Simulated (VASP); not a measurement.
# BaS (Fm-3m) in VASP: vibrations by perturbation theory with PBE

Aim: the vibrations by perturbation theory of BaS with PBE.

Everything below comes from runs of VASP 6.6.1. Logs are shortened: lines on timing, memory, paths and dates and some standing lists are left out, and cuts for length are marked.

## (1) The cell of the first run

Symmetry: Fm-3m, No. 225, cubic system. Conventional cell: a = 6.429 Å, b = 6.429 Å, c = 6.429 Å, α = 90.00°, β = 90.00°, γ = 90.00°. Ba (site symmetry m-3m) has 6 S at 3.21 Å within 4.2 Å. S (site symmetry m-3m) has 6 Ba at 3.21 Å within 4.2 Å.

## (2) Vibrations by perturbation theory, PBE

Input file INCAR:

```
SYSTEM = BaS
ALGO = Normal ; EDIFF = 1E-8
ENCUT = 500 ; GGA = PE
GGA_COMPAT = .False. ; IBRION = 8
ISIF = 2 ; ISMEAR = 0
LASPH = .True. ; LCHARG = .False.
LEPSILON = .True. ; LREAL = .False.
LWAVE = .False. ; NBANDS = 15
NELM = 120 ; NSW = 1
PREC = Accurate ; SIGMA = 0.01
```

Input file KPOINTS:

```
k-points
0
Gamma
  6 6 6
  0 0 0
```

Input file POSCAR:

```
BaS
1.0
    0.0000000000      3.2142589747      3.2142589747
    3.2142589747      0.0000000000      3.2142589747
    3.2142589747      3.2142589747      0.0000000000
Ba S
1 1
Direct
    0.0000000000      0.0000000000      0.0000000000
    0.5000000000      0.5000000000      0.5000000000
```

Potentials or basis: VASP PAW PBE potentials, release 64 (Ba_sv, S).

The run is started by

```console
$ cat potpaw_PBE.64/Ba_sv/POTCAR potpaw_PBE.64/S/POTCAR > POTCAR
$ mpirun -np 1 vasp_std > vasp.out
```

OUTCAR:

```text
SYSTEM = BaS
   EDIFF = 1E-8
   ENCUT = 500
   GGA = PE
   IBRION = 8
   ISIF = 2
   ISMEAR = 0
   LASPH = .True.
   LEPSILON = .True.
   LREAL = .False.
   NELM = 120
   NSW = 1
   PREC = Accurate

 ion  position               nearest neighbor table
   1  0.000  0.000  0.000-   2 3.21   2 3.21   2 3.21   2 3.21   2 3.21   2 3.21
   2  0.500  0.500  0.500-   1 3.21   1 3.21   1 3.21   1 3.21   1 3.21   1 3.21

  LATTYP: Found a face centered cubic cell.
 ALAT       =     6.4285179494

  Lattice vectors:

 A1 = (   0.0000000000,   3.2142589747,   3.2142589747)
 A2 = (   3.2142589747,   0.0000000000,   3.2142589747)
 A3 = (   3.2142589747,   3.2142589747,   0.0000000000)

Analysis of symmetry for initial positions (statically):
=====================================================================
 Subroutine PRICEL returns:
 Original cell was already a primitive cell.

 Routine SETGRP: Setting up the symmetry group for a
 face centered cubic supercell.

 Subroutine GETGRP returns: Found 48 space group operations
 (whereof 48 operations were pure point group operations)
 out of a pool of 48 trial point group operations.

The static configuration has the point symmetry O_h .

Analysis of symmetry for dynamics (positions and initial velocities):
=====================================================================
 Subroutine PRICEL returns:
 Original cell was already a primitive cell.

 Routine SETGRP: Setting up the symmetry group for a
 face centered cubic supercell.

 Subroutine GETGRP returns: Found 48 space group operations
 (whereof 48 operations were pure point group operations)
 out of a pool of 48 trial point group operations.

The dynamic configuration has the point symmetry O_h .

 Subroutine INISYM returns: Found 48 space group operations
 (whereof 48 operations are pure point group operations),
 and found     1 'primitive' translations

----------------------------------------------------------------------------------------

                                     Primitive cell

  volume of cell :      66.4160

  direct lattice vectors                    reciprocal lattice vectors
     0.000000000  3.214258975  3.214258975    -0.155556850  0.155556850  0.155556850
     3.214258975  0.000000000  3.214258975     0.155556850 -0.155556850  0.155556850
     3.214258975  3.214258975  0.000000000     0.155556850  0.155556850 -0.155556850

  length of vectors
     4.545648635  4.545648635  4.545648635     0.269432367  0.269432367  0.269432367

  position of ions in fractional coordinates (direct lattice)
     0.000000000  0.000000000  0.000000000
     0.500000000  0.500000000  0.500000000

  ion indices of the primitive-cell ions
   primitive index   ion index
                 1           1
                 2           2

----------------------------------------------------------------------------------------

 KPOINTS: k-points

Automatic generation of k-mesh.
 Grid dimensions read from file:
 generate k-points for:    6    6    6

[... 427 lines left out ...]
 ------------------------------------------------------

 Free energy of the ion-electron system (eV)
  ---------------------------------------------------
  ---------------------------------------------------
  free energy    TOTEN  =        -0.79970519 eV

  energy without entropy =       -0.79970519

------------------------ aborting loop because EDIFF is reached ----------------------------------------

--------------------------------------- Ionic step        2  -------------------------------------------

------------------------ aborting loop because EDIFF is reached ----------------------------------------

--------------------------------------- Ionic step        3  -------------------------------------------

------------------------ aborting loop because EDIFF is reached ----------------------------------------

 PIEZOELECTRIC TENSOR FIELD DIRECTION 3  (e Angst)
 -----------------------------------------------------------------------------
     0.00037  0.00000  0.00000           (  0.00000  0.00000  0.00000)
     0.00000  0.00037  0.00000           (  0.00000  0.00000  0.00000)
     0.00000 -0.00000 -0.00286           (  0.00000  0.00000  0.00000)

 PIEZOELECTRIC TENSOR FIELD DIRECTION 3  (C/m^2)
 -----------------------------------------------------------------------------
     0.00009  0.00000  0.00000
     0.00000  0.00009  0.00000
     0.00000 -0.00000 -0.00069

--------------------------------------- Ionic step        4  -------------------------------------------

------------------------ aborting loop because EDIFF is reached ----------------------------------------

[... ionic steps 5 to 6 ...]

--------------------------------------- Ionic step        7  -------------------------------------------

 Free energy of the ion-electron system (eV)
  ---------------------------------------------------
  ---------------------------------------------------
  free energy    TOTEN  =        -0.11222389 eV

  energy without entropy =       -0.11222389

------------------------ aborting loop because EDIFF is reached ----------------------------------------

 INTERNAL STRAIN TENSOR  FOR ION    2  DIRECTION 1   (eV/Angst):
 -----------------------------------------------------------------------------
    -0.01564  0.00000 -0.00000
    -0.00000  0.00314 -0.00000
     0.00000 -0.00000  0.00314

 MACROSCOPIC STATIC DIELECTRIC TENSOR (including local field effects in DFT)
 ------------------------------------------------------
           4.870651     0.000000    -0.000000
          -0.000000     4.870651     0.000000
          -0.000000     0.000000     4.870651
 ------------------------------------------------------

 PIEZOELECTRIC TENSOR (including local field effects)  for field in x, y, z        (e  Angst)
          XX          YY          ZZ          XY          YZ          ZX
  --------------------------------------------------------------------------------
  x     0.00000     0.00000     0.00000     0.00000     0.00000     0.00000
  y     0.00000     0.00000     0.00000     0.00000     0.00000     0.00000
  z     0.00000     0.00000     0.00000     0.00000     0.00000     0.00000

 PIEZOELECTRIC TENSOR (including local field effects)  for field in x, y, z        (C/m^2)
          XX          YY          ZZ          XY          YZ          ZX
  --------------------------------------------------------------------------------
  x     0.00000     0.00000     0.00000     0.00000     0.00000     0.00000
  y     0.00000     0.00000     0.00000     0.00000     0.00000     0.00000
  z     0.00000     0.00000     0.00000     0.00000     0.00000     0.00000

 BORN EFFECTIVE CHARGES (including local field effects) (in |e|, cummulative output)
 ---------------------------------------------------------------------------------
 ion    1
    1     2.62004    -0.00000    -0.00000
    2     0.00000     2.62004    -0.00000
    3    -0.00000     0.00000     2.62004
 ion    2
    1    -2.62004     0.00000     0.00000
    2    -0.00000    -2.62004     0.00000
    3     0.00000    -0.00000    -2.62004

 INTERNAL STRAIN TENSOR FOR ION    2 for displacements in x,y,z  (eV/Angst):
          X           Y           Z          XY          YZ          ZX
  --------------------------------------------------------------------------------
  x     0.00000     0.00000     0.00000     0.00000     0.00000     0.00000
  y     0.00000     0.00000     0.00000     0.00000     0.00000     0.00000
  z     0.00000     0.00000     0.00000     0.00000     0.00000     0.00000

 SECOND DERIVATIVES (NOT SYMMETRIZED)
 ------------------------------------
               1X          1Y          1Z          2X          2Y          2Z
  1X    -1.917412    0.000000    0.000000    1.917412    0.000000    0.000000
  1Y     0.000000   -1.917412    0.000000    0.000000    1.917412    0.000000
  1Z     0.000000    0.000000   -1.917412    0.000000    0.000000    1.917412
  2X     1.921699    0.000000    0.000000   -1.921699    0.000000    0.000000
  2Y     0.000000    1.921699    0.000000    0.000000   -1.921699    0.000000
  2Z     0.000000    0.000000    1.921699    0.000000    0.000000   -1.921699

 Eigenvectors and eigenvalues of the dynamical matrix
 ----------------------------------------------------

   1 f  =    4.249610 THz    26.701088 2PiTHz  141.751737 cm-1    17.574968 meV
             X         Y         Z           dx          dy          dz
      0.000000  0.000000  0.000000     0.000000    0.434692    0.000000
      3.214259  3.214259  3.214259     0.000000   -0.900579    0.000000
[... 21 lines left out ...]
   6 f/i=    0.001858 THz     0.011673 2PiTHz    0.061971 cm-1     0.007683 meV
             X         Y         Z           dx          dy          dz
      0.000000  0.000000  0.000000     0.000000    0.000000    0.900579
      3.214259  3.214259  3.214259     0.000000    0.000000    0.434692

--------------------------------------------------------------------------------------------------------

 MACROSCOPIC STATIC DIELECTRIC TENSOR IONIC CONTRIBUTION
 ------------------------------------------------------
           9.743361    -0.000000    -0.000000
          -0.000000     9.743361    -0.000000
          -0.000000    -0.000000     9.743361
 ------------------------------------------------------

 ELASTIC MODULI CONTR FROM IONIC RELAXATION (kBar)
 Direction    XX          YY          ZZ          XY          YZ          ZX
 --------------------------------------------------------------------------------
 XX           0.0000      0.0000      0.0000      0.0000      0.0000      0.0000
 YY           0.0000      0.0000      0.0000      0.0000      0.0000      0.0000
 ZZ           0.0000      0.0000      0.0000      0.0000      0.0000      0.0000
 XY           0.0000      0.0000      0.0000      0.0000      0.0000      0.0000
 YZ           0.0000      0.0000      0.0000      0.0000      0.0000      0.0000
 ZX           0.0000      0.0000      0.0000      0.0000      0.0000      0.0000
 --------------------------------------------------------------------------------

 PIEZOELECTRIC TENSOR IONIC CONTR  for field in x, y, z        (C/m^2)
          XX          YY          ZZ          XY          YZ          ZX
  --------------------------------------------------------------------------------
  x     0.00000     0.00000     0.00000     0.00000     0.00000     0.00000
  y     0.00000     0.00000     0.00000     0.00000     0.00000     0.00000
  z     0.00000     0.00000     0.00000     0.00000     0.00000     0.00000
```

Run time: 8 min. Hardware: 1 thread of Intel Xeon Platinum 8259CL at 2.50GHz (Skylake/Cascade Lake), shared host; peak memory 0.28 GiB.

Results:

- Electronic dielectric tensor (diagonal): 4.87
- Born charges (mean of the diagonal): Ba +2.62; S -2.62 e
- Highest phonon frequency at Γ, LO-TO splitting left out: 142 cm⁻¹

Phonon frequencies in cm⁻¹ (negative: imaginary):
| q point | frequencies |
| --- | --- |
| (0.000, 0.000, 0.000) | 0 0 0 142 142 142 |

Electronic dielectric tensor:
```
4.87 0.00 0.00
0.00 4.87 0.00
0.00 0.00 4.87
```

Born effective charge tensors (e):
atom 1, Ba
```
2.62 0.00 0.00
0.00 2.62 0.00
0.00 0.00 2.62
```
atom 2, S
```
-2.62  0.00  0.00
 0.00 -2.62  0.00
 0.00  0.00 -2.62
```

Caveat: spin-orbit coupling is left out, which moves the levels of the heavy elements.
